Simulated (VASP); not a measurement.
Br:

```
Br
1.0
    -1.28677    1.72000    3.57799
     1.28677   -1.72000    3.57799
     1.28677    1.72000   -3.57799
Br
1
Direct
  0.00000 0.00000 0.00000
```

```yaml
Program: VASP 6.6.1
Task: relaxation of cell and atoms
Functional: PBEsol
Dispersion: D4
Potentials_or_basis: VASP PAW PBE potentials, release 64 (Br)
Cutoff: 600 eV
k_mesh: 13 × 13 × 13
Occupations: fermi-dirac, width 0.05 eV
Spin: no spin polarisation
```

At the start: pressure -1.7 GPa; volume 31.68 Å³/atom.

Question: Where does the relaxation end?

Answer: Over 24 steps the energy falls by 13.6 meV/atom and the volume is 28.45 Å³/atom (-10.2 %); space group Immm (No. 71, to 0.1 Å) before and after.

The path:
```csv
step,energy change (eV),largest force (eV/Å),pressure (GPa),volume (Å³)
1,0.0000,0.0000,-1.65,31.68
2,0.0000,0.0000,1.10,30.20
3,-0.0055,0.0000,-0.39,30.91
4,-0.0083,0.0000,-0.31,30.40
5,-0.0118,0.0000,-0.07,29.29
6,-0.0119,0.0000,0.00,29.05
7,-0.0119,0.0000,0.01,29.11
8,-0.0119,0.0000,0.00,29.20
9,-0.0123,0.0000,-0.23,29.14
10,-0.0126,0.0000,-0.38,29.09
11,-0.0128,0.0000,-0.29,29.03
12,-0.0132,0.0000,-0.20,28.85
13,-0.0134,0.0000,0.12,28.49
14,-0.0134,0.0000,-0.01,28.63
15,-0.0134,0.0000,0.03,28.61
16,-0.0135,0.0000,-0.03,28.55
17,-0.0135,0.0000,-0.09,28.37
18,-0.0135,0.0000,-0.04,28.44
19,-0.0135,0.0000,-0.02,28.49
20,-0.0135,0.0000,-0.03,28.50
21,-0.0135,0.0000,-0.04,28.50
22,-0.0135,0.0000,-0.05,28.50
23,-0.0135,0.0000,-0.09,28.49
24,-0.0136,0.0000,0.00,28.45
```

Final structure:
```cif
data_structure
_symmetry_space_group_name_H-M 'P 1'
_symmetry_Int_Tables_number 1
_cell_length_a 3.9672
_cell_length_b 3.9672
_cell_length_c 3.9672
_cell_angle_alpha 142.601
_cell_angle_beta 130.575
_cell_angle_gamma 63.586
_cell_volume 28.45
loop_
_atom_site_label
_atom_site_type_symbol
_atom_site_fract_x
_atom_site_fract_y
_atom_site_fract_z
_atom_site_occupancy
Br1 Br 0.00000 0.00000 0.00000 1
```

Caveat: the PAW data sets were made with another functional, which shifts forces and pressure a little; an odd number of electrons without spin polarisation forces a metal; a magnetic or distorted state may lie lower.

The PBEsol+D4 cell relaxation behind this took 9.2 min of wall time on one MPI rank of Intel Xeon 6975P-C (Granite Rapids). The command was `mpirun -np 1 vasp_std > vasp.out`. The host was shared with other jobs.
